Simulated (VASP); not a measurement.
# Al27P26 (a cell with a defect): single point with PBE

System: Al27P26 (a cell with a defect).

```
Al P
1.0
     0.00000    8.17650    8.17650
     8.17650    0.00000    8.17650
     8.17650    8.17650    0.00000
Al P
27 26
Direct
  0.99101 0.99101 0.99101
  0.99101 0.99101 0.36032
  0.99908 0.99908 0.66759
  0.99101 0.36032 0.99101
  0.99709 0.33542 0.33542
  0.99709 0.33542 0.66540
  0.99908 0.66759 0.99908
  0.99709 0.66540 0.33542
  0.99908 0.66759 0.66759
  0.36032 0.99101 0.99101
  0.33542 0.99709 0.33542
  0.33542 0.99709 0.66540
  0.33542 0.33542 0.99709
  0.33333 0.33333 0.33333
  0.33542 0.33542 0.66540
  0.33542 0.66540 0.99709
  0.33542 0.66540 0.33542
  0.33369 0.66655 0.66655
  0.66759 0.99908 0.99908
  0.66540 0.99709 0.33542
  0.66759 0.99908 0.66759
  0.66540 0.33542 0.99709
  0.66540 0.33542 0.33542
  0.66655 0.33369 0.66655
  0.66759 0.66759 0.99908
  0.66655 0.66655 0.33369
  0.66655 0.66655 0.66655
  0.08552 0.08552 0.41503
  0.08552 0.08552 0.74726
  0.08552 0.41503 0.08552
  0.08399 0.41645 0.41645
  0.08552 0.41503 0.74726
  0.08552 0.74726 0.08552
  0.08552 0.74726 0.41503
  0.08395 0.74980 0.74980
  0.41503 0.08552 0.08552
  0.41645 0.08399 0.41645
  0.41503 0.08552 0.74726
  0.41645 0.41645 0.08399
  0.41645 0.41645 0.41645
  0.41741 0.41741 0.74926
  0.41503 0.74726 0.08552
  0.41741 0.74926 0.41741
  0.41741 0.74926 0.74926
  0.74726 0.08552 0.08552
  0.74726 0.08552 0.41503
  0.74980 0.08395 0.74980
  0.74726 0.41503 0.08552
  0.74926 0.41741 0.41741
  0.74926 0.41741 0.74926
  0.74980 0.74980 0.08395
  0.74926 0.74926 0.41741
  0.74980 0.74980 0.74980
```

This cell differs from its parent crystal: atoms taken out, then relaxed in part.

| Property | Result |
| --- | --- |
| Program | VASP 6.6.1 |
| Task | single point |
| Functional | PBE |
| Potentials or basis | VASP PAW PBE potentials, release 64 (Al, P) |
| Cutoff | 520 eV |
| k mesh | 2 × 2 × 2 |
| Occupations | fermi-dirac, width 0.01 eV |
| Spin | collinear spin |
| Dipole correction | no |
| Charge | 2 |
| Further INCAR settings | LREAL = Auto; ALGO = Normal; EDIFF = 1e-07; NBANDS = 142; NELECT = 209.0 |

The largest force is 0.014 eV/Å and the net moment is 0.75 μB per cell. The valence electrons inside the program's atomic spheres are Al 0.77, 0.78 (each value once); P 2.60, 2.61 (each value once).

Forces in eV/Å, atoms in the order of the input:
```
Al  -0.008 -0.008 -0.008
Al   0.008  0.008 -0.008
Al   0.000  0.000 -0.010
Al   0.008 -0.008  0.008
Al   0.000  0.001  0.001
Al  -0.001  0.000  0.001
Al   0.000 -0.010  0.000
Al  -0.001  0.001  0.000
Al   0.010  0.000  0.000
Al  -0.008  0.008  0.008
Al   0.001  0.000  0.001
Al   0.000 -0.001  0.001
Al   0.001  0.001  0.000
Al   0.000  0.000  0.000
Al  -0.001 -0.001  0.000
Al   0.000  0.001 -0.001
Al  -0.001  0.000 -0.001
Al   0.000  0.000  0.000
Al  -0.010  0.000  0.000
Al   0.001 -0.001  0.000
Al   0.000  0.010  0.000
Al   0.001  0.000 -0.001
Al   0.000 -0.001 -0.001
Al   0.000  0.000  0.000
Al   0.000  0.000  0.010
Al   0.000  0.000  0.000
Al   0.000  0.000  0.000
P   -0.003 -0.003 -0.007
P    0.003  0.003 -0.007
P   -0.003 -0.007 -0.003
P    0.001 -0.001 -0.001
P    0.007  0.003 -0.003
P    0.003 -0.007  0.003
P    0.007 -0.003  0.003
P   -0.001  0.001  0.001
P   -0.007 -0.003 -0.003
P   -0.001  0.001 -0.001
P    0.003  0.007 -0.003
P   -0.001 -0.001  0.001
P    0.001  0.001  0.001
P    0.000  0.000  0.000
P    0.003 -0.003  0.007
P    0.000  0.000  0.000
P    0.000  0.000  0.000
P   -0.007  0.003  0.003
P   -0.003  0.007  0.003
P    0.001 -0.001  0.001
P   -0.003  0.003  0.007
P    0.000  0.000  0.000
P    0.000  0.000  0.000
P    0.001  0.001 -0.001
P    0.000  0.000  0.000
P   -0.001 -0.001 -0.001
```

Levels at points of the mesh, in eV from the Fermi level:
Spin up:
```tsv
k point	band 102	band 103	band 104	band 105	band 106	band 107	band 108	band 109
(0.00, 0.00, 0.00)	-0.80	-0.61	-0.61	-0.61	1.64	1.64	1.64	1.72
(0.50, 0.00, 0.00)	-0.94	-0.76	-0.76	-0.20	1.04	1.62	1.62	1.82
(0.50, 0.50, 0.00)	-0.94	-0.90	-0.82	-0.01	0.97	1.21	1.66	1.66
```
Spin down:
```
           k point  band 102  band 103  band 104  band 105  band 106  band 107
(0.00, 0.00, 0.00)     -0.60     -0.60     -0.60     -0.29      1.69      1.69
(0.50, 0.00, 0.00)     -0.93     -0.75     -0.75      0.27      1.26      1.69
(0.50, 0.50, 0.00)     -0.94     -0.90     -0.81      0.45      1.21      1.28
```

It took 95 s on 1 × NVIDIA H100 80GB with 1 thread of Intel Xeon 8481C, on a shared host, peak memory 2.2 GiB.

Caveat: the cell carries a net charge on a neutralising background, which shifts energy and pressure; the cell differs from its parent crystal (atoms taken out, then relaxed in part); the cell is charged against a uniform background, so pressure and absolute levels hang on convention.
